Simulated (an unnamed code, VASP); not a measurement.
# One calculation of GeAs5, two programs

```xyz
6
Lattice="5.4021 0.0000 0.0000 -2.7011 4.6784 0.0000 0.0000 0.0000 5.0473" Properties=species:S:1:pos:R:3 pbc="T T T"
Ge    0.0000    0.0000    0.0000
As    0.0000    3.1189    0.0000
As    2.7011    1.5595    0.0000
As    2.7011    0.0000    2.5237
As    1.3505    2.3392    2.5237
As   -1.3505    2.3392    2.5237
```

Change from the starting cell: species swapped into the SrAg5 type (P6/mmm, No. 191).

Alike in both runs: functional PBE; k mesh 6 × 6 × 8; occupations gaussian, width 0.1 eV; no spin polarisation.

The unnamed code relaxed the structure, and its values are those at the end. VASP's run is a single point on that final structure, the one shown.

```csv
,VASP,unnamed code
version,VASP 6.6.1,unnamed code
potentials or method,"VASP PAW PBE potentials, release 64 (Ge_d, As)","scalar-relativistic, plane waves, PAW"
plane-wave cutoff (eV),520,420
valence electrons in the cell,39,89
```

The unnamed code gave:

```
gap on the k mesh at the Fermi level (eV) : none
pressure (GPa)                            : 0.0
```

What did VASP give for the same quantities?

gap on the k mesh at the Fermi level (eV): none; pressure (GPa): 0.1.

A gap of «none» marks a metal or a gap that the smearing closes. With one functional, cell and mesh, what is left measures potentials, basis and numerics. VASP's potentials hold 39 valence electrons a cell and the unnamed code's 89, so a difference there can come from the potentials and not from the codes.

Time and hardware:

- unnamed code: 67 s of wall time on 1 thread of an Intel Xeon 6975P-C (Granite Rapids), started by `dft run input.yaml --threads 1 --pin off --max-ram 2560MiB --backend cpu --events-out ev --progress --plain --runs-dir out`.

Each run was timed once on a shared host, so it is rough. The unnamed code's time covers its whole relaxation, of 7 steps. The unnamed code was a development build. These times show the scale of the cost.
